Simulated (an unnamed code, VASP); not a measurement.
This is a calculation of AgI for the unnamed code.

Contents of input.yaml:

```yaml
crystal:
  lattice:
    - [4.59, 0.0, 0.0]
    - [-2.295, 3.9750566034, 0.0]
    - [0.0, 0.0, 7.52]
  atoms:
    - { symbol: I, position: [0.3333333333, 0.6666666667, 0.5] }
    - { symbol: I, position: [0.6666666667, 0.3333333333, 0.0] }
    - { symbol: Ag, position: [0.3333333333, 0.6666666667, 0.13] }
    - { symbol: Ag, position: [0.6666666667, 0.3333333333, 0.63] }
hamiltonian:
  xc: lda
  pseudopotentials: { kind: paw }
kpoints:
  mp_grid: { grid: [7, 7, 4] }
scf:
  occupations: { method: fermi_dirac, width: 0.05 }
output:
  forces: true
  stress: true
  eigenvalues: true
```

Potentials or basis: unnamed-code PAW.

Command:

```console
$ dft run input.yaml --threads 2 --pin off --max-ram 5632MiB --backend cpu --events-out ev --progress --plain --runs-dir out
```

**Question.** Translate it to VASP 6.6.1. Potentials there: VASP PAW LDA potentials, release 64 (I, Ag).

**Answer.** As run (the cutoff follows the program's own potentials):

File INCAR:

```
PREC = Accurate
ENCUT = 500
EDIFF = 1E-6
ISMEAR = -1
SIGMA = 0.05
LREAL = F
LASPH = T
NELM = 120
ALGO = Normal
ISIF = 2
LWAVE = F
LCHARG = F
GGA = CA
NBANDS = 26
GGA_COMPAT = F
```

Contents of KPOINTS:

```
Automatic mesh
0
Gamma
  7 7 4
```

File POSCAR:

```
AgI
1.0
    4.5900000000      0.0000000000      0.0000000000
   -2.2950000000      3.9750566034      0.0000000000
    0.0000000000      0.0000000000      7.5200000000
I Ag
2 2
Direct
    0.3333333333      0.6666666667      0.5000000000
    0.6666666667      0.3333333333      0.0000000000
    0.3333333333      0.6666666667      0.1300000000
    0.6666666667      0.3333333333      0.6300000000
```

Potentials or basis: VASP PAW LDA potentials, release 64 (I, Ag).

Command:

```console
$ cat potpaw_LDA.64/I/POTCAR potpaw_LDA.64/Ag/POTCAR > POTCAR
$ mpirun -np 1 vasp_std > vasp.out
```

Both were run:

|  | VASP | unnamed code | unnamed code less VASP |
| --- | --- | --- | --- |
| gap on the k mesh at the Fermi level (eV) | 1.12 | 1.09 | -0.034 |
| least direct gap on the mesh (eV) | 1.12 | 1.09 | -0.034 |
| pressure (GPa) | -2.4 | -2.4 | -0.01 |
| traceless stress, the component that is largest in VASP (GPa) | 0.26 | 0.25 | -0.002 |
| rms of the force components (eV/Å) | 0.044 | 0.044 | 0.0000 |

LDA's correlation is that of Perdew and Zunger in VASP and of Perdew and Wang (1992) in the unnamed code. Atom by atom the forces differ by 0.000 eV/Å (rms over components). VASP's potentials hold 36 valence electrons a cell and the unnamed code's 72, so a difference there can come from the potentials and not from the codes.

Neither program's run includes spin-orbit coupling. Noted on the unnamed code's run: odd divisions of the mesh miss points on the zone boundary, where band edges often lie, so the gap on the mesh can be too wide.

How long it took:

|  | unnamed code | VASP |
| --- | --- | --- |
| wall time | 7.6 s | not given |
| run on | 2 threads | 1 core |
| processor | Intel Xeon at 2.7 GHz | Intel Xeon 8259CL |
| launch command | `dft run input.yaml --threads 2 --pin off --max-ram 5632MiB --backend cpu --events-out ev --progress --plain --runs-dir out` | `mpirun -np 1 vasp_std > vasp.out` |

Each time is that of a single run on a shared host, so it is rough. A run may also have computed things that aren't shown. The unnamed code was a development build. These times show the scale of the cost.
